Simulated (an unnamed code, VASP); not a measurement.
## Mo3H in VASP and in the unnamed code

The input INCAR:

```
PREC     = Accurate       # precision mode
ENCUT    = 520            # plane-wave cutoff, eV
EDIFF    = 1E-6           # SCF threshold, eV
ISMEAR   = 0              # smearing method
SIGMA    = 0.1            # smearing width, eV
LREAL    = False          # projectors in reciprocal space
LASPH    = True           # aspherical terms in the spheres
NELM     = 150            # most SCF steps
ALGO     = Normal         # electronic algorithm
ISIF     = 2              # what is computed and relaxed
LWAVE    = False          # write WAVECAR
LCHARG   = False          # write CHGCAR
ISPIN    = 2              # spin polarisation
MAGMOM   = 0 0 1 1 1 1 1 1 # initial moments
LORBIT   = 11             # projections on sites
LMAXMIX  = 4              # l up to which the mixer works
GGA      = PE             # functional
NBANDS   = 57             # bands
```

KPOINTS

```
regular mesh
0
Gamma
  6 6 4
```

POSCAR

```
Mo3H
1.0
    4.9711000519      0.0000000000      0.0000000000
   -2.4855500260      4.3050989297      0.0000000000
    0.0000000000      0.0000000000      4.7210494286
H Mo
2 6
Direct
    0.3333333333      0.6666666667      0.2500000000
    0.6666666667      0.3333333333      0.7500000000
    0.6922973927      0.6922973927      0.0000000000
    0.6922973927      0.0000000000      0.5000000000
    0.0000000000      0.6922973927      0.5000000000
    0.3077026073      0.3077026073      0.5000000000
    0.3077026073      0.0000000000      0.0000000000
    0.0000000000      0.3077026073      0.0000000000
```

Input for the unnamed code:

```yaml
crystal:
  lattice:
    - [4.9711000519, 0.0, 0.0]
    - [-2.485550026, 4.3050989297, 0.0]
    - [0.0, 0.0, 4.7210494286]
  atoms:
    - { symbol: H, position: [0.3333333333, 0.6666666667, 0.25] }
    - { symbol: H, position: [0.6666666667, 0.3333333333, 0.75] }
    - { symbol: Mo, position: [0.6922973927, 0.6922973927, 0.0], spin: 1.0 }
    - { symbol: Mo, position: [0.6922973927, 0.0, 0.5], spin: 1.0 }
    - { symbol: Mo, position: [0.0, 0.6922973927, 0.5], spin: 1.0 }
    - { symbol: Mo, position: [0.3077026073, 0.3077026073, 0.5], spin: 1.0 }
    - { symbol: Mo, position: [0.3077026073, 0.0, 0.0], spin: 1.0 }
    - { symbol: Mo, position: [0.0, 0.3077026073, 0.0], spin: 1.0 }
basis:
  ecutwfc: 420
kpoints:
  mp_grid: { grid: [6, 6, 4] }
hamiltonian:
  xc: pbe
scf:
  occupations: { method: gaussian, width: 0.1 }
  lower_state_search: "off"
output:
  forces: true
  stress: true
  eigenvalues: true
  populations: true
magnetization:
  spin_polarized: true
```

Alike in both runs: task single point; functional PBE; k mesh 6 × 6 × 4; occupations gaussian, width 0.1 eV; collinear spin.

|  | VASP | unnamed code |
| --- | --- | --- |
| version | VASP 6.6.1 | unnamed code |
| potentials or method | VASP PAW PBE potentials, release 64 (H, Mo_sv) | scalar-relativistic, plane waves, PAW |
| plane-wave cutoff (eV) | 520 | 420 |
| valence electrons in the cell | 86 | 86 |

|  | VASP | unnamed code | unnamed code less VASP |
| --- | --- | --- | --- |
| gap on the k mesh at the Fermi level (eV) | none | none | - |
| pressure (GPa) | 0.1 | -0.3 | -0.40 |
| traceless stress, the component that is largest in VASP (GPa) | 0.92 | 0.95 | +0.031 |
| rms of the force components (eV/Å) | 0.002 | 0.005 | +0.0032 |
| net moment per atom (μB) | 0.00 | 0.00 | 0.000 |

Atom by atom the forces differ by 0.006 eV/Å (rms over components). A gap of «none» marks a metal or a gap that the smearing closes. With one functional, cell and mesh, what is left measures potentials, basis and numerics. The unnamed code's warnings: seeded moment not kept.

Time and hardware:

|  | VASP | unnamed code |
| --- | --- | --- |
| wall time | not given | 33 s |
| run on | 1 core | 1 thread |
| processor | Intel Xeon 8259CL | Arm Neoverse V2 |
| launch command | `mpirun -np 1 vasp_std > vasp.out` | `dft run input.yaml --threads 1 --pin off --max-ram 2560MiB --backend cpu --events-out ev --progress --plain --runs-dir out` |

Each time is that of a single run on a shared host, so it is rough. A time includes anything else that the run computed. The unnamed code was a development build. These times show the scale of the cost.
